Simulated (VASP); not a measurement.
# HfB2 (P6/mmm) in VASP: further runs

Runs on HfB2. Level: PBEsol. Tasks: single point, relaxation of cell and atoms.

Program: VASP 6.6.1. These are calculated values, not measurements. Logs are shortened: lines on timing, memory, paths and dates and some standing lists are left out, and cuts for length are marked.

## (1) The cell of the first run

The structure is hexagonal, space group P6/mmm (No. 191). The conventional cell has a = 3.128 Å, b = 3.128 Å, c = 3.445 Å, α = 90.00°, β = 90.00°, γ = 120.00°. Hf (site symmetry 6/mmm) has 12 B at 2.50 Å and 6 Hf at 3.13 Å within 3.3 Å. Within 2.5 Å of B (site symmetry -6m2) lie 3 B at 1.81 Å and 6 Hf at 2.50 Å.

## (2) Single point, PBEsol

The input, INCAR:

```
ALGO = Normal ; EDIFF = 1E-6
ENCUT = 500 ; GGA = PS
GGA_COMPAT = False ; ISIF = 2
ISMEAR = -1 ; LASPH = True
LCHARG = False ; LREAL = False
LWAVE = False ; NBANDS = 15
NELM = 120 ; PREC = Accurate
SIGMA = 0.05
```

The input, KPOINTS:

```
k-points
0
Gamma
  14 14 10
```

The input, POSCAR:

```
HfB2
1.0
    3.1281181577      0.0000000000      0.0000000000
   -1.5640590788      2.7090297906      0.0000000000
    0.0000000000      0.0000000000      3.4453628175
Hf B
1 2
Direct
    0.0000000000      0.0000000000      0.0000000000
    0.3333333333      0.6666666667      0.5000000000
    0.6666666667      0.3333333333      0.5000000000
```

Potentials or basis: VASP PAW PBE potentials, release 64 (Hf_pv, B).

The run is started by

```sh
> cat potpaw_PBE.64/Hf_pv/POTCAR potpaw_PBE.64/B/POTCAR > POTCAR
> mpirun -np 1 vasp_std > vasp.out
```

OUTCAR:

```text
EDIFF = 1E-6
   ENCUT = 500
   GGA = PS
   ISIF = 2
   ISMEAR = -1
   LASPH = True
   LREAL = False
   NELM = 120
   PREC = Accurate

 ion  position               nearest neighbor table
   1  0.000  0.000  0.000-   2 2.50   3 2.50   2 2.50   3 2.50   2 2.50   2 2.50   3 2.50   3 2.50
                             3 2.50   3 2.50   2 2.50   2 2.50
   2  0.333  0.667  0.500-   3 1.81   3 1.81   3 1.81   1 2.50   1 2.50   1 2.50   1 2.50   1 2.50
                             1 2.50
   3  0.667  0.333  0.500-   2 1.81   2 1.81   2 1.81   1 2.50   1 2.50   1 2.50   1 2.50   1 2.50
                             1 2.50

  LATTYP: Found a hexagonal cell.
 ALAT       =     3.1281181577
 C/A-ratio  =     1.1014170961

  Lattice vectors:

 A1 = (   3.1281181577,   0.0000000000,   0.0000000000)
 A2 = (  -1.5640590788,   2.7090297906,   0.0000000000)
 A3 = (   0.0000000000,   0.0000000000,   3.4453628175)

Analysis of symmetry for initial positions (statically):
=====================================================================
 Subroutine PRICEL returns:
 Original cell was already a primitive cell.

 Routine SETGRP: Setting up the symmetry group for a
 hexagonal supercell.

 Subroutine GETGRP returns: Found 24 space group operations
 (whereof 24 operations were pure point group operations)
 out of a pool of 24 trial point group operations.

The static configuration has the point symmetry D_6h.

Analysis of symmetry for dynamics (positions and initial velocities):
=====================================================================
 Subroutine PRICEL returns:
 Original cell was already a primitive cell.

 Routine SETGRP: Setting up the symmetry group for a
 hexagonal supercell.

 Subroutine GETGRP returns: Found 24 space group operations
 (whereof 24 operations were pure point group operations)
 out of a pool of 24 trial point group operations.

The dynamic configuration has the point symmetry D_6h.

 Subroutine INISYM returns: Found 24 space group operations
 (whereof 24 operations are pure point group operations),
 and found     1 'primitive' translations

----------------------------------------------------------------------------------------

                                     Primitive cell

  volume of cell :      29.1966

  direct lattice vectors                    reciprocal lattice vectors
     3.128118158  0.000000000  0.000000000     0.319681019  0.184567922  0.000000000
    -1.564059079  2.709029791  0.000000000     0.000000000  0.369135845  0.000000000
     0.000000000  0.000000000  3.445362817     0.000000000  0.000000000  0.290245194

  length of vectors
     3.128118158  3.128118158  3.445362817     0.369135845  0.369135845  0.290245194

  position of ions in fractional coordinates (direct lattice)
     0.000000000  0.000000000  0.000000000
     0.333333333  0.666666667  0.500000000
     0.666666667  0.333333333  0.500000000

  ion indices of the primitive-cell ions
   primitive index   ion index
                 1           1
                 2           2
                 3           3

----------------------------------------------------------------------------------------

 KPOINTS: k-points

Automatic generation of k-mesh.
 Grid dimensions read from file:
 generate k-points for:   14   14   10

 Generating k-lattice:

  Cartesian coordinates                     Fractional coordinates (reciprocal lattice)
     0.022834358  0.013183423  0.000000000     0.071428571  0.000000000  0.000000000
     0.000000000  0.026366846  0.000000000     0.000000000  0.071428571  0.000000000
     0.000000000  0.000000000  0.029024519     0.000000000  0.000000000  0.100000000

  Length of vectors
     0.026366846  0.026366846  0.029024519

  Shift w.r.t. Gamma in fractional coordinates (k-lattice)
     0.000000000  0.000000000  0.000000000

 Subroutine IBZKPT returns following result:
 ===========================================

 Found    144 irreducible k-points:

 Following reciprocal coordinates:
            Coordinates               Weight
  0.000000  0.000000  0.000000      1.000000
  0.071429  0.000000  0.000000      6.000000
  0.142857  0.000000  0.000000      6.000000
  0.214286 -0.000000  0.000000      6.000000
  0.285714  0.000000  0.000000      6.000000
  0.357143  0.000000  0.000000      6.000000
[... 16 lines left out ...]
  0.285714  0.285714  0.000000      6.000000
  0.357143  0.285714  0.000000      6.000000
 [... further k-points ...]
   k-points           NKPTS =    144   k-points in BZ     NKDIM =    144   number of bands    NBANDS=     15
   number of dos      NEDOS =    301   number of ions     NIONS =      3
   total plane-waves  NPLWV =  16128
   dimension x,y,z NGX =    24 NGY =   24 NGZ =   28
   dimension x,y,z NGXF=    48 NGYF=   48 NGZF=   56
   ions per type =               1   2
   NGX,Y,Z   is equivalent  to a cutoff of  12.75, 12.75, 13.51 a.u.
   NGXF,Y,Z  is equivalent  to a cutoff of  25.51, 25.51, 27.02 a.u.
 SYSTEM =  unknown system
   PREC   = accura    normal or accurate (medium, high low for compatibility)
   ISTART =      0    job   : 0-new  1-cont  2-samecut
   ICHARG =      2    charge: 1-file 2-atom 10-const
   ISPIN  =      1    spin polarized calculation?
   LNONCOLLINEAR =      F non collinear calculations
   LSORBIT =      F    spin-orbit coupling
   LASPH  =      T    aspherical Exc in radial PAW
   ENCUT  =  500.0 eV  36.75 Ry    6.06 a.u.   5.70  5.70  6.28*2*pi/ulx,y,z
   NELM   =    120;   NELMIN=  2; NELMDL= -5     # of ELM steps
   EDIFF  = 0.1E-05   stopping-criterion for ELM
   LREAL  =      F    real-space projection
   EDIFFG = 0.1E-04   stopping-criterion for IOM
   NSW    =      0    number of steps for IOM
   IBRION =     -1    ionic relax: 0-MD 1-quasi-New 2-CG
   NFREE  =      0    steps in history (QN), initial steepest desc. (CG)
   ISIF   =      2    stress and relaxation
   ISYM   =      2    0-nonsym 1-usesym 2-fastsym
   POTIM  = 0.5000    time-step for ionic-motion
   TEBEG  =    0.0;   TEEND  =   0.0 temperature during run
   PSTRESS=    0.0 pullay stress
   NELECT =      16.0000    total number of electrons
   NUPDOWN=      -1.0000    fix difference up-down
   EMIN   =  10.00;   EMAX   =-10.00  energy-range for DOS
   EFERMI =   0.00;   METHOD = LEGACY
   ISMEAR =    -1;   SIGMA  =   0.05  broadening in eV -4-tet -1-fermi 0-gaus
   EFERMI_NEDOS =   21; number of points for ismear=-14 and -15
   IALGO  =     38    algorithm
   IMIX   =      4    mixing-type and parameters
     AMIX     =   0.40;   BMIX     =  1.00
     AMIX_MAG =   1.60;   BMIX_MAG =  1.00
  volume/ion in A,a.u.               =       9.73        65.68
  Fermi-wavevector in a.u.,A,eV,Ry     =   1.339690  2.531646 24.419305  1.794768
  Thomas-Fermi vector in A             =   2.468062
   LORBIT       =      0    0 simple, 1 ext, 2 COOP (PROOUT), +10 PAW based schemes
   GGA     = PS    functional components
   LHFCALC =     F    Hartree Fock is set to
   AEXX    =    0.0000 exact exchange contribution
   IVDW    =     0    specifies the selected vdW correction
   LEPSILON=     F    determine dielectric tensor
   LRPA    =     F    only Hartree local field effects (RPA)
 non-spin polarized calculation
  energy-cutoff  :      500.00
  volume of cell :       29.20
 maximum number of plane-waves:       754
 NGX is ok and might be reduce to    24

 number of electron      15.9999999 magnetization

 Free energy of the ion-electron system (eV)
  ---------------------------------------------------
  ext. energy  EPLUGINS =         0.00000000
  ---------------------------------------------------
  free energy    TOTEN  =       -27.86693584 eV

  energy without entropy =      -27.86492866  energy(sigma->0) =      -27.86593225

 E-fermi :   7.7054     XC(G=0): -12.7648

 val. band max:        7.6938312278   @ k =   0.3571   0.1429   0.0000
 cond. band min:       7.7110258025   @ k =   0.2857   0.2143   0.0000
 fundamental gap:      0.0171945748
 Fermi energy:         7.7053599139

 k-point     1 :       0.0000    0.0000    0.0000
  band No.  band energies     occupation
      1     -22.8221      2.00000
      2     -22.3003      2.00000
      3     -22.3003      2.00000
      4      -6.1307      2.00000
      5       4.6341      2.00000
      6       4.7208      2.00000
      7       4.7208      2.00000
      8       5.0025      2.00000
      9      11.7668      0.00000
     10      11.7668      0.00000
     11      12.5063      0.00000
     12      12.5063      0.00000
     13      12.7172      0.00000
     14      12.7172      0.00000
     15      12.7908      0.00000

 k-point     2 :       0.0714    0.0000    0.0000
  band No.  band energies     occupation
      1     -22.8152      2.00000
      2     -22.3431      2.00000
      3     -22.3097      2.00000
      4      -6.0178      2.00000
      5       4.4061      2.00000
      6       4.7191      2.00000
      7       4.7461      2.00000
      8       4.8970      2.00000
      9      11.5023      0.00000
     10      11.6873      0.00000
     11      11.8450      0.00000
     12      11.9203      0.00000
     13      13.1448      0.00000
     14      13.5323      0.00000
     15      13.6997      0.00000
[... 365 lines left out ...]
      3     -22.6683      2.00000
      4      -1.7482      2.00000
      5      -0.0791      2.00000
      6       0.6826      2.00000
      7       4.3874      2.00000
      8       6.0655      2.00000
      9       8.9200      0.00000
     10       8.9705      0.00000
     11      12.3520      0.00000
     12      16.4370      0.00000
     13      16.9880      0.00000
     14      17.4708      0.00000
     15      19.0939      0.00000

 k-point    24 :       0.3571    0.2857    0.0000
  band No.  band energies     occupation
      1     -22.9216      2.00000
      2     -22.7992      2.00000
      3     -22.6638      2.00000
      4      -0.8193      2.00000
      5      -0.7821      2.00000
      6       0.3136      2.00000
      7       4.6769      2.00000
      8       5.5613      2.00000
      9       8.8507      0.00000
     10       9.8236      0.00000
     11      11.4014      0.00000
     12      16.5997      0.00000
     13      17.6982      0.00000
     14      18.3306      0.00000
     15      19.7519      0.00000

 [... further k-points ...]

------------------------ aborting loop because EDIFF is reached ----------------------------------------

  FORCE on cell =-STRESS in cart. coord.  units (eV):
  Direction    XX          YY          ZZ          XY          YZ          ZX
  --------------------------------------------------------------------------------------
  -------------------------------------------------------------------------------------
  Total       -0.0312716     -0.0312716      0.0300805     -0.0000000      0.0000000     -0.0000000
  in kB       -1.7160456     -1.7160456      1.6506819     -0.0000000      0.0000000     -0.0000000
  external PRESSURE =      -0.5938031 kB  Pullay stress =       0.0000000 kB

 VOLUME and BASIS-vectors are now :
 -----------------------------------------------------------------------------
  energy-cutoff  :      500.00
  volume of cell :       29.20
      direct lattice vectors                 reciprocal lattice vectors
     3.128118158  0.000000000  0.000000000     0.319681019  0.184567922  0.000000000
    -1.564059079  2.709029791  0.000000000     0.000000000  0.369135845  0.000000000
     0.000000000  0.000000000  3.445362817     0.000000000  0.000000000  0.290245194

 POSITION                                       TOTAL-FORCE (eV/Angst)
 -----------------------------------------------------------------------------------
      0.00000      0.00000      0.00000         0.000000      0.000000      0.000000
     -0.00000      1.80602      1.72268        -0.000000      0.000000      0.000000
      1.56406      0.90301      1.72268         0.000000      0.000000      0.000000
 -----------------------------------------------------------------------------------
    total drift:                               -0.000000      0.000000      0.000000

  FREE ENERGIE OF THE ION-ELECTRON SYSTEM (eV)
  ---------------------------------------------------
  free  energy   TOTEN  =       -27.8669358352 eV

  energy  without entropy=      -27.8649286648  energy(sigma->0) =      -27.86593225
```

It took 48 s on 1 thread of Intel Xeon (Emerald Rapids), shared host; peak memory 0.19 GiB.

What came out:

* Free energy: -27.8669 eV
* Pressure: -0.1 GPa
* Band gap on the k mesh: zero (bands 8 and 9 overlap by 1.15 eV)

Stress tensor (GPa, compression positive):
```
-0.17  0.00  0.00
 0.00 -0.17  0.00
 0.00  0.00  0.17
```

Levels at points of the mesh, in eV from the Fermi level:
```
           k point  band 5  band 6  band 7  band 8  band 9  band 10  band 11  band 12
(0.00, 0.00, 0.00)   -3.07   -2.98   -2.98   -2.70    4.06     4.06     4.80     4.80
(0.50, 0.00, 0.00)   -9.02   -4.17   -3.46   -2.97    2.19     2.74     5.71     5.77
(0.00, 0.00, 0.50)   -8.45   -1.21   -1.21    0.22    0.22     0.97     0.97     2.35
(0.50, 0.00, 0.50)   -7.49   -5.07   -4.80   -2.64    4.08     4.29     6.34     7.46
```

Caveat: the PAW data sets were made with another functional, which shifts forces and pressure a little; spin-orbit coupling is left out, which moves the levels of the heavy elements.

(Part 1 of 2 ends here.)

The gap in the log of VASP goes by the Fermi energy; the results here count the filled bands.